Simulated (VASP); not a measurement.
A run of VASP 6.6.1 is set up as follows.

The input INCAR:

```
PREC = Accurate
ENCUT = 600
EDIFF = 1E-6
ISMEAR = 0
SIGMA = 0.02
LREAL = False
LASPH = True
NELM = 120
ALGO = Normal
ISIF = 2
LWAVE = False
LCHARG = True
GGA = PS
LELF = True
LVHAR = True
NBANDS = 46
GGA_COMPAT = False
```

Contents of KPOINTS:

```
regular mesh
0
Gamma
  9 9 4
```

File POSCAR:

```
CaF2
1.0
    4.0133718276      0.0000000288      0.0000000000
   -2.0066859388      3.4756819431      0.0000000000
    0.0000000000      0.0000000000      8.9982512414
F Ca
6 3
Direct
    0.0000000000      0.0000000000      0.0043521549
    0.3333333333      0.6666666667      0.1623145117
    0.6666666667      0.3333333333      0.3376854883
    0.0000000000      0.0000000000      0.4956478451
    0.3333333333      0.6666666667      0.6710188216
    0.6666666667      0.3333333333      0.8289811784
    0.6666666667      0.3333333333      0.0833333333
    0.3333333333      0.6666666667      0.4166666667
    0.0000000000      0.0000000000      0.7500000000
```

Potentials or basis: VASP PAW PBE potentials, release 64 (F, Ca_sv).

The run is started by

```console
$ cat potpaw_PBE.64/F/POTCAR potpaw_PBE.64/Ca_sv/POTCAR > POTCAR
$ mpirun -np 1 vasp_std > vasp.out
```

**Question.** Predict the pressure.

**Answer.** -3.4 GPa.

**Question.** What does it give for the band gap on the k mesh?

**Answer.** 6.96 eV.

**Question.** Estimate the largest force.

**Answer.** 0.020 eV/Å.

Stress tensor (GPa, compression positive):
```
-5.20  0.00  0.00
 0.00 -5.20  0.00
 0.00  0.00  0.33
```

Caveat: the stress differs along the axes, from -5 to 0 GPa; the PAW data sets were made with another functional, which shifts forces and pressure a little. A k mesh can miss the band edges.

Time and hardware: the PBEsol single point behind this (9 atoms in its input) took 7 min of wall time on one MPI rank of virtual AMD Turin. The host was shared with other jobs.
